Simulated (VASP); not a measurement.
Here is a VASP 6.6.1 calculation.

INCAR

```
SYSTEM = NdPbI4
ALGO     = Normal         ! electronic algorithm
EDIFF    = 1E-7           ! SCF threshold, eV
EDIFFG   = -0.04          ! ionic threshold
ENCUT    = 500            ! plane-wave cutoff, eV
GGA      = PE             ! functional
GGA_COMPAT= .FALSE.      
IBRION   = 2              ! ionic algorithm
ISIF     = 3              ! what is computed and relaxed
ISMEAR   = 0              ! smearing method
LASPH    = .TRUE.         ! aspherical terms in the spheres
LCHARG   = .FALSE.        ! write CHGCAR
LMAXMIX  = 6              ! l up to which the mixer works
LREAL    = .FALSE.        ! projectors in reciprocal space
LWAVE    = .FALSE.        ! write WAVECAR
NELM     = 200            ! most SCF steps
NELMIN   = 4            
NSW      = 90             ! ionic steps
PREC     = Accurate       ! precision mode
SIGMA    = 0.1            ! smearing width, eV
```

File KPOINTS:

```
k-points
0
G
  4 4 2
  0 0 0
```

Contents of POSCAR:

```
NdPbI4
1.0
    5.1678582000      0.0000000000      0.0000000000
    0.0000000000      5.1678582000      0.0000000000
    0.0000000000      0.0000000000      7.4814194200
Nd Pb I
1 1 4
Direct
    0.5000000000      0.5000000000      0.5000000000
    0.0000000000      0.0000000000      0.0000000000
    0.5000000000      0.0000000000      0.7312811000
    0.0000000000      0.5000000000      0.2687189000
    0.5000000000      0.0000000000      0.2687189000
    0.0000000000      0.5000000000      0.7312811000
```

Potentials or basis: VASP PAW PBE potentials, release 64 (Nd_3, Pb_d, I), 4f in core.

Run with:

```console
$ cat potpaw_PBE.64/Nd_3/POTCAR potpaw_PBE.64/Pb_d/POTCAR potpaw_PBE.64/I/POTCAR > POTCAR
$ mpirun -np 1 vasp_std > vasp.out
```

Q: What does it give for the relaxed volume?

A: 40.37 Å³/atom.

Q: Predict the space group after relaxing (to 0.1 Å).

A: P4/mmm (No. 123).

Stress tensor (GPa, compression positive):
```
 0.05  0.00  0.00
 0.00  0.05  0.00
 0.00  0.00 -0.07
```

Caveat: the k points lie up to 0.39 Å⁻¹ apart in the final cell, too coarse for converged energies and pressures of a metal; the volume moved by over 15 % at a fixed basis, so the end points are rough; spin-orbit coupling is left out, which moves the levels of the heavy elements; the 4f electrons are frozen in the core, so they carry no moment and show no levels; an odd number of electrons without spin polarisation forces a metal; a magnetic or distorted state may lie lower; the run has no spin polarisation. Spin polarisation is off, so any magnetic state and its effect on volume and gap are missing.

Timing: the PBE cell relaxation behind this (6 atoms in its input) took 7.7 min of wall time on one MPI rank of Intel Xeon 6975P-C (Granite Rapids). The host was shared with other jobs, which can slow a run.
